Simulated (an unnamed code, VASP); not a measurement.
## Si2W: VASP beside the unnamed code

```xyz
9
Lattice="4.8049 0.0000 0.0000 -2.4024 4.1612 0.0000 0.0000 0.0000 6.6033" Properties=species:S:1:pos:R:3 pbc="T T T"
Si    2.4024    2.7978    3.3017
Si   -1.2217    3.4795    5.5028
Si    1.2217    3.4795    1.1006
Si    0.0000    1.3634    3.3017
Si    3.6242    0.6817    5.5028
Si    1.1807    0.6817    1.1006
W    -1.2012    2.0806    1.1006
W     1.2012    2.0806    5.5028
W     2.4024    0.0000    3.3017
```

Change from the starting cell: strain +0.050 along x and y, +0.000 along z, atoms carried along.

Alike in both runs: task single point; functional PBEsol; k mesh 12 × 12 × 6; occupations gaussian, width 0.15 eV; no spin polarisation.

```csv
,VASP,unnamed code
version,VASP 6.6.1,unnamed code
potentials or method,"VASP PAW PBE potentials, release 64 (Si, W_sv)","scalar-relativistic, plane waves, PAW"
plane-wave cutoff (eV),520,420
valence electrons in the cell,66,66
```

```csv
,VASP,unnamed code,unnamed code less VASP
pressure (GPa),-17.1,-17.4,-0.21
"traceless stress, the component that is largest in VASP (GPa)",5.09,5.02,-0.066
rms of the force components (eV/Å),0.003,0.005,+0.0014
```

VASP's potentials were made for PBE, not for PBEsol. Atom by atom the forces differ by 0.001 eV/Å (rms over components).

Spin-orbit coupling is off throughout.

Cost of the runs:

- unnamed code: 4.8 s of wall time on 2 threads of an AMD EPYC 9R45 (Zen 5), started by `dft run input.yaml --threads 2 --pin off --max-ram 5120MiB --backend cpu --events-out ev --progress --plain --runs-dir out`.

Each run was timed once on a host shared with other jobs, which can slow it. A run may also have computed things that aren't shown. The unnamed code was a development build. These times show the scale of the cost.
